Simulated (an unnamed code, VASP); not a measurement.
## CdSe in VASP and in the unnamed code

Contents of POSCAR:

```
CdSe
1.0
    0.0000000000      3.0678017005      3.0678017005
    3.0678017005      0.0000000000      3.0678017005
    3.0678017005      3.0678017005      0.0000000000
Cd Se
1 1
Direct
    0.0000000000      0.0000000000      0.0000000000
    0.7500000000      0.7500000000      0.7500000000
```

File INCAR.step1:

```
ALGO     = Normal         # electronic algorithm
EDIFF    = 1E-5           # SCF threshold, eV
ENCUT    = 520            # plane-wave cutoff, eV
GGA      = PE             # functional
ISIF     = 2              # what is computed and relaxed
ISMEAR   = 0              # smearing method
LASPH    = True           # aspherical terms in the spheres
LCHARG   = False          # write CHGCAR
LREAL    = False          # projectors in reciprocal space
LWAVE    = True           # write WAVECAR
NBANDS   = 16             # bands
NELM     = 60             # most SCF steps
PREC     = Accurate       # precision mode
SIGMA    = 0.01           # smearing width, eV
```

Contents of INCAR.step2:

```
AEXX     = 0.25           # exact-exchange fraction
ALGO     = Normal         # electronic algorithm
EDIFF    = 1E-7           # SCF threshold, eV
ENCUT    = 520            # plane-wave cutoff, eV
ISIF     = 2              # what is computed and relaxed
ISMEAR   = 0              # smearing method
ISTART   = 1            
LASPH    = True           # aspherical terms in the spheres
LCHARG   = False          # write CHGCAR
LHFCALC  = True           # exact exchange
LMIXTAU  = True         
LREAL    = False          # projectors in reciprocal space
LWAVE    = False          # write WAVECAR
METAGGA  = R2SCAN         # meta-GGA
NBANDS   = 16             # bands
NELM     = 60             # most SCF steps
PREC     = Accurate       # precision mode
PRECFOCK = Normal       
SIGMA    = 0.01           # smearing width, eV
```

Contents of KPOINTS:

```
k-points
0
Gamma
  6 6 6
```

Input for the unnamed code:

```yaml
crystal:
  lattice:
    - [0.0, 3.0678017005, 3.0678017005]
    - [3.0678017005, 0.0, 3.0678017005]
    - [3.0678017005, 3.0678017005, 0.0]
  atoms:
    - { symbol: Cd, position: [0.0, 0.0, 0.0] }
    - { symbol: Se, position: [0.75, 0.75, 0.75] }
kpoints:
  mp_grid: { grid: [6, 6, 6] }
  band_path:
    path:
      - [0.0, 0.0, 0.0]
      - [-0.5, -0.5, 0.0]
      - [-0.375, -0.375, 0.25]
      - [-0.375, 0.0, 0.375]
      - [0.0, 0.0, 0.5]
      - [-0.5, -0.25, 0.25]
    npoints: 1
hamiltonian:
  xc: r2scan0
scf:
  occupations: { method: fixed }
  n_extra_bands: 4
output:
  forces: true
  stress: true
  eigenvalues: true
  write_density: true
  write_potential: true
  elf: true
  volumetric_format: npy
```

Alike in both runs: task single point; functional r2SCAN0; k mesh 6 × 6 × 6; no spin polarisation.

|  | VASP | unnamed code |
| --- | --- | --- |
| version | VASP 6.6.1 | unnamed code |
| potentials or method | VASP PAW PBE potentials, release 64 (Cd, Se) | plane waves, PAW |
| plane-wave cutoff (eV) | 520 | 500 |
| occupations | gaussian, width 0.01 eV | fixed |
| valence electrons in the cell | 18 | 36 |

The unnamed code gave:

```
gap on the k mesh at the Fermi level (eV) : 2.37
pressure (GPa)                            : -0.7
```

Problem. What did VASP give for the same quantities?

Solution. gap on the k mesh at the Fermi level (eV): 2.39; pressure (GPa): -0.6.

VASP's potentials were made for PBE, not for r2SCAN0. VASP's potentials hold 18 valence electrons a cell and the unnamed code's 36, so a difference there can come from the potentials and not from the codes. The unnamed code's warnings: stress exchange threshold loose, stress scf threshold loose.

Cost of the runs:

|  | VASP | unnamed code |
| --- | --- | --- |
| wall time | not given | 48 s |
| run on | 1 core | 2 threads |
| processor | Intel Xeon Platinum 8259CL (Skylake/Cascade Lake) | AMD EPYC 7R13 (Zen 3) |
| GPUs | none | 1 NVIDIA H100 GPU |
| launch command | `mpirun -np 1 vasp_std > vasp.out` | not recorded |

Each time is that of a single run on a shared host, so it is rough. A run may also have computed things that aren't shown. The unnamed code was a development build. These times show the scale of the cost.
